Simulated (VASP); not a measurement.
Wanted: the native input for a VASP 6.6.1 run.

```yaml
Task: relaxation of cell and atoms
Functional: LDA
Potentials_or_basis: VASP PAW LDA potentials, release 64 (Sc_sv, F)
Cutoff: 600 eV
k_mesh: 5 × 5 × 5
Occupations: gaussian, width 0.02 eV
Spin: no spin polarisation
Target_pressure: 20 GPa
Dipole_correction: no
Further_INCAR_settings: ALGO = Normal; EDIFF = 1e-07; IBRION = 2; EDIFFG = -0.01; NSW = 60; ISIF = 3
```

The structure of ScF3 lies in POSCAR:

```
ScF3
1.0
    4.0100000000      0.0000000000      0.0000000000
    0.0000000000      4.0100000000      0.0000000000
    0.0000000000      0.0000000000      4.0100000000
Sc F
1 3
Direct
    0.0000000000      0.0000000000      0.0000000000
    0.0000000000      0.5000000000      0.5000000000
    0.5000000000      0.0000000000      0.5000000000
    0.5000000000      0.5000000000      0.0000000000
```

The input as run:

INCAR

```
PREC = Accurate
ENCUT = 600
EDIFF = 1E-7
ISMEAR = 0
SIGMA = 0.02
LREAL = False
LASPH = True
NELM = 120
ALGO = Normal
ISIF = 3
LWAVE = False
LCHARG = False
IBRION = 2
NSW = 60
EDIFFG = -0.01
PSTRESS = 200.0
GGA_COMPAT = False
NELMIN = 4
```

KPOINTS

```
regular mesh
0
Gamma
  5 5 5
```

Potentials or basis: VASP PAW LDA potentials, release 64 (Sc_sv, F).

Command:

```console
$ cat potpaw_LDA.64/Sc_sv/POTCAR potpaw_LDA.64/F/POTCAR > POTCAR
$ mpirun -np 1 vasp_std > vasp.out
```

Results of the run:

```yaml
Relaxed_volume: 8.06 Å³/atom
Relaxed_cell: a = 3.183 Å, b = 3.183 Å, c = 3.183 Å, α = 90.00°, β = 90.00°, γ = 90.00°
Space_group_after_relaxing_to_0.1_Å: Pm-3m (No. 221)
Energy_change_on_relaxing_the_run_minimises_the_enthalpy: -1152.1 meV/atom
Ionic_steps: 6
Pressure_after_relaxing: 20.0 GPa
Band_gap_on_the_k_mesh: 2.30 eV (least direct gap 2.52 eV)
```

Caveat: the cell is relaxed towards a set pressure, so the run minimises the enthalpy, not the energy; the volume moved by over 15 % at a fixed basis, so the end points are rough; an odd mesh through Γ misses points on the zone boundary, where band edges can lie.

It took 74 s on 1 thread of Intel Xeon 8481C, with other jobs on the host, peak memory 0.17 GiB.
